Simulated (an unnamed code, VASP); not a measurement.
MnV in VASP and in the unnamed code

INCAR

```
SYSTEM = MnV
PREC = Accurate
ENCUT = 520
EDIFF = 1E-6
ISMEAR = -1
SIGMA = 0.05
LREAL = .FALSE.
LASPH = .TRUE.
NELM = 150
ALGO = Normal
ISIF = 2
LWAVE = .FALSE.
LCHARG = .TRUE.
ISPIN = 2
MAGMOM = 4 2
LORBIT = 11
LMAXMIX = 4
LDAU = .TRUE.
LDAUTYPE = 2
LDAUL = 2 2
LDAUU = 5 5
LDAUJ = 0 0
LDAUPRINT = 1
GGA = CA
LELF = .TRUE.
LVHAR = .TRUE.
NBANDS = 24
```

Contents of KPOINTS:

```
regular mesh
0
G
  11 11 11
  0 0 0
```

Contents of POSCAR:

```
MnV
1.0
    2.9000000000      0.0000000000      0.0000000000
    0.0000000000      2.9000000000      0.0000000000
    0.0000000000      0.0000000000      2.9000000000
Mn V
1 1
Direct
    0.0000000000      0.0000000000      0.0000000000
    0.5000000000      0.5000000000      0.5000000000
```

Input for the unnamed code:

```yaml
crystal:
  lattice:
    - [2.9, 0.0, 0.0]
    - [0.0, 2.9, 0.0]
    - [0.0, 0.0, 2.9]
  atoms:
    - { symbol: Mn, position: [0.0, 0.0, 0.0], spin: 4.0 }
    - { symbol: V, position: [0.5, 0.5, 0.5], spin: 2.0 }
magnetization:
  spin_polarized: true
kpoints:
  mp_grid: { grid: [11, 11, 11] }
scf:
  occupations: { method: fermi_dirac, width: 0.05 }
hamiltonian:
  xc: lda
  pseudopotentials: { kind: paw }
  hubbard:
    sites: [{ species: Mn, l: d, u_eff: 5 }, { species: V, l: d, u_eff: 5 }]
output:
  forces: true
  stress: true
  eigenvalues: true
  hubbard: { sites: [{ species: Mn, l: d }, { species: V, l: d }] }
  populations: true
```

Alike in both runs: task single point; functional LDA; k mesh 11 × 11 × 11; occupations fermi-dirac, width 0.05 eV; collinear spin; Hubbard terms Mn d U = 5.0 eV, V d U = 5.0 eV.

```csv
,VASP,unnamed code
version,VASP 6.6.1,unnamed code
potentials or method,"VASP PAW LDA potentials, release 64 (Mn_pv, V_sv)","PAW with the unnamed code's default frozen-core files, scalar-relativistic"
plane-wave cutoff (eV),520,420
valence electrons in the cell,26,28
```

The unnamed code gave:

```
net moment per atom (μB)                                      : 3.07
size of the moment on the site where the two differ most (μB) : 2.00
```

Question: Which values does VASP return?

Answer: net moment per atom (μB): 0.10; size of the moment on the site where the two differ most (μB): 2.79.

The net moments are unlike, so the other rows may belong to different states. LDA's correlation is that of Perdew and Zunger in VASP and of Perdew and Wang (1992) in the unnamed code. Site moments also hang on the region over which each program counts them. The programs project onto different local orbitals, so the same U acts differently, and such runs can settle in different states. VASP's potentials hold 26 valence electrons a cell and the unnamed code's 28, so a difference there can come from the potentials and not from the codes. The unnamed code's warnings: filled band counts differ across k points, minimisation memory short, stability check not made.

Cost of the runs:

|  | VASP | unnamed code |
| --- | --- | --- |
| wall time | not given | 21 min |
| run on | 1 core | 1 thread |
| processor | Intel Xeon Platinum 8375C (Ice Lake) | Arm Neoverse V1 |
| launch command | `mpirun -np 1 vasp_std > vasp.out` | `dft run input.yaml --threads 1 --pin off --max-ram 3072MiB --backend cpu --events-out ev --progress --plain --runs-dir out` |

Each time is that of a single run on a shared host, so it is rough. A time includes anything else that the run computed. The unnamed code was a development build.
